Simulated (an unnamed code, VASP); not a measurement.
# Pd in VASP and in the unnamed code

The input INCAR:

```
SYSTEM = Pd
AGGAC    = 1.0          
AGGAX    = 1.0          
ALDAC    = 0.0          
ALDAX    = 1.0          
ALGO     = Normal         ! electronic algorithm
EDIFF    = 1E-6           ! SCF threshold, eV
ENCUT    = 520            ! plane-wave cutoff, eV
GGA      = B5             ! functional
ISIF     = 2              ! what is computed and relaxed
ISMEAR   = -1             ! smearing method
LASPH    = .TRUE.         ! aspherical terms in the spheres
LCHARG   = .FALSE.        ! write CHGCAR
LREAL    = .FALSE.        ! projectors in reciprocal space
LWAVE    = .FALSE.        ! write WAVECAR
NBANDS   = 22             ! bands
NELM     = 100            ! most SCF steps
PREC     = Accurate       ! precision mode
SIGMA    = 0.1            ! smearing width, eV
```

Contents of KPOINTS:

```
k-points
0
G
  9 9 13
  0 0 0
```

The input POSCAR:

```
Pd
1.0
    4.4128296545      0.0000000000      0.0000000000
   -2.2064148273      3.8216225834      0.0000000000
    0.0000000000      0.0000000000      2.6196505261
Pd
3
Direct
    0.0000000000      1.0000000000      1.0000000000
    0.3333333333      0.6666666667      0.5000000000
    0.6666666667      0.3333333333      0.5000000000
```

Input for the unnamed code:

```yaml
crystal:
  lattice:
    - [4.4128296545, 0.0, 0.0]
    - [-2.2064148273, 3.8216225834, 0.0]
    - [0.0, 0.0, 2.6196505261]
  atoms:
    - { symbol: Pd, position: [0.0, 1.0, 1.0] }
    - { symbol: Pd, position: [0.3333333333, 0.6666666667, 0.5] }
    - { symbol: Pd, position: [0.6666666667, 0.3333333333, 0.5] }
hamiltonian:
  xc: blyp
  pseudopotentials:
    kind: paw
    paw:
      Pd: "pseudopotentials/Pd.paw"
basis:
  ecutwfc: 420
  fft_grid_basis: typed
kpoints:
  mp_grid: { grid: [9, 9, 13], shift: [0, 0, 0] }
magnetization:
  spin_polarized: false
scf:
  occupations: { method: fermi_dirac, width: 0.1 }
  lower_state_search: "off"
output:
  stress: true
  write_density: true
  write_potential: true
  elf: true
  volumetric_format: npy
```

Alike in both runs: task single point; functional BLYP; k mesh 9 × 9 × 13; occupations fermi-dirac, width 0.1 eV; no spin polarisation.

|  | VASP | unnamed code |
| --- | --- | --- |
| version | VASP 6.6.1 | unnamed code |
| potentials or method | VASP PAW PBE potentials, release 64 (Pd) | plane waves (420 eV) with PAW, scalar-relativistic |
| plane-wave cutoff (eV) | 520 | 420 |
| valence electrons in the cell | 30 | 54 |

The unnamed code gave:

- pressure (GPa): 23.2
- traceless stress, the component that is largest in VASP (GPa): 0.25

Question: Which values does VASP return?

Answer: Pressure (GPa): 23.6; traceless stress, the component that is largest in VASP (GPa): 0.30.

VASP's potentials were made for PBE, not for BLYP. With one functional, cell and mesh, what is left measures potentials, basis and numerics. VASP's potentials hold 30 valence electrons a cell and the unnamed code's 54, so a difference there can come from the potentials and not from the codes.
